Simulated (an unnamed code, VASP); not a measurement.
# One calculation of Te2Mo, two programs

Contents of INCAR:

```
SYSTEM = Te2Mo
PREC = Accurate
ENCUT = 500
EDIFF = 1E-7
ISMEAR = 0
SIGMA = 0.01
LREAL = .False.
LASPH = .True.
NELM = 120
ALGO = Normal
ISIF = 3
LWAVE = .False.
LCHARG = .False.
IBRION = 2
NSW = 80
EDIFFG = -0.001
GGA_COMPAT = .False.
NELMIN = 4
```

The input KPOINTS:

```
Automatic mesh
0
Gamma
  10 10 2
  0 0 0
```

Contents of POSCAR:

```
Te2Mo
1.0
    3.4731690474      0.0000000000      0.0000000000
   -1.7365845237      3.0078526266      0.0000000000
    0.0000000000      0.0000000000     13.7821853177
Te Mo
4 2
Direct
    0.3333333333      0.6666666667      0.6196864431
    0.6666666667      0.3333333333      0.1196864431
    0.6666666667      0.3333333333      0.3803135569
    0.3333333333      0.6666666667      0.8803135569
    0.3333333333      0.6666666667      0.2500000000
    0.6666666667      0.3333333333      0.7500000000
```

Input for the unnamed code:

```yaml
crystal:
  lattice:
    - [3.4731690474, 0.0, 0.0]
    - [-1.7365845237, 3.0078526266, 0.0]
    - [0.0, 0.0, 13.7821853177]
  atoms:
    - { symbol: Te, position: [0.3333333333, 0.6666666667, 0.6196864431] }
    - { symbol: Te, position: [0.6666666667, 0.3333333333, 0.1196864431] }
    - { symbol: Te, position: [0.6666666667, 0.3333333333, 0.3803135569] }
    - { symbol: Te, position: [0.3333333333, 0.6666666667, 0.8803135569] }
    - { symbol: Mo, position: [0.3333333333, 0.6666666667, 0.25] }
    - { symbol: Mo, position: [0.6666666667, 0.3333333333, 0.75] }
basis:
  ecutwfc: 420
kpoints:
  mp_grid: { grid: [10, 10, 2] }
hamiltonian:
  xc: lda
  pseudopotentials: { kind: paw, paw: { folder: soft_1 } }
scf:
  occupations: { method: fixed }
output:
  forces: true
  stress: true
  eigenvalues: true
  write_density: true
  write_potential: true
  elf: true
  volumetric_format: npy
relax:
  adjacent_minimum: "off"
  f_tol: 0.001
  max_steps: 60
  cell: { stress_tol: 0.01 }
```

Alike in both runs: task relaxation of cell and atoms; functional LDA; k mesh 10 × 10 × 2; no spin polarisation.

```csv
,VASP,unnamed code
version,VASP 6.6.1,unnamed code
potentials or method,"VASP PAW LDA potentials, release 64 (Te, Mo_sv)","scalar-relativistic, plane waves, PAW"
plane-wave cutoff (eV),500,420
occupations,"gaussian, width 0.01 eV",fixed
valence electrons in the cell,52,92
```

```csv
,VASP,unnamed code,unnamed code less VASP
"gap on the k mesh at the Fermi level, each at its own relaxed structure (eV)",0.63,0.64,+0.015
relaxed volume (Å³/atom),24.00,23.99,-0.018
relaxed length of the cell vector where the two differ most in proportion (Å),3.475,3.473,-0.0014
```

The unnamed code warns that its potentials were made for another functional, while VASP's fit it. LDA's correlation is that of Perdew and Zunger in VASP and of Perdew and Wang (1992) in the unnamed code. VASP's potentials hold 52 valence electrons a cell and the unnamed code's 92, so a difference there can come from the potentials and not from the codes.

Neither program's run includes spin-orbit coupling.

Time and hardware:

|  | unnamed code | VASP |
| --- | --- | --- |
| wall time | 9.9 s | not given |
| run on | 4 threads | 1 core |
| processor | Intel Xeon 6975P-C (Granite Rapids) | virtual AMD Turin |
| launch command | `dft run input.yaml --threads 4 --pin off --max-ram 10240MiB --backend cpu --events-out ev --progress --plain --runs-dir out` | `mpirun -np 1 vasp_std > vasp.out` |

Each run was timed once on a host shared with other jobs, which can slow it. The unnamed code's time covers its whole relaxation, of 5 steps. The unnamed code was a development build.
